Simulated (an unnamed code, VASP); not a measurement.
## ScAsSe4: VASP beside the unnamed code

```
CELL_PARAMETERS angstrom
0.00000 4.02136 4.02136
4.02136 0.00000 4.02136
4.02136 4.02136 0.00000
ATOMIC_POSITIONS crystal
Sc 0.00000 0.00000 0.00000
As 0.25000 0.25000 0.25000
Se 0.13160 0.62280 0.62280
Se 0.62280 0.62280 0.62280
Se 0.62280 0.13160 0.62280
Se 0.62280 0.62280 0.13160
```

Change from the starting cell: species swapped into the MgInCu4 type (F-43m, No. 216).

Alike in both runs: functional PBE; k mesh 3 × 3 × 3; occupations gaussian, width 0.15 eV; no spin polarisation.

The unnamed code relaxed the structure, and its values are those at the end. VASP's run is a single point on that final structure, the one shown.

|  | VASP | unnamed code |
| --- | --- | --- |
| version | VASP 6.6.1 | unnamed code |
| potentials or method | VASP PAW PBE potentials, release 64 (Sc_sv, As, Se) | scalar-relativistic, plane waves, PAW |
| plane-wave cutoff (eV) | 500 | 420 |
| valence electrons in the cell | 40 | 90 |

The unnamed code gave:

- gap on the k mesh at the Fermi level (eV): none
- pressure (GPa): -0.4
- rms of the force components (eV/Å): 0.015

Task: What did VASP give for the same quantities?

Result: gap on the k mesh at the Fermi level (eV): none; pressure (GPa): -0.3; rms of the force components (eV/Å): 0.016.

A gap of «none» marks a metal or a gap that the smearing closes. With one functional, cell and mesh, what is left measures potentials, basis and numerics. VASP's potentials hold 40 valence electrons a cell and the unnamed code's 90, so a difference there can come from the potentials and not from the codes.

The k mesh is coarse, so the values compare programs but aren't converged.

Run times:

|  | VASP | unnamed code |
| --- | --- | --- |
| wall time | not given | 8 s |
| run on | 1 core | 1 thread |
| processor | Intel Xeon 8259CL | Intel Xeon 6975P-C (Granite Rapids) |
| launch command | `mpirun -np 1 vasp_std > vasp.out` | `dft run input.yaml --threads 1 --pin off --max-ram 2560MiB --backend cpu --events-out ev --progress --plain --runs-dir out` |

Each time is that of a single run on a shared host, so it is rough. The unnamed code's time covers its whole relaxation, of 4 steps. The unnamed code was a development build.
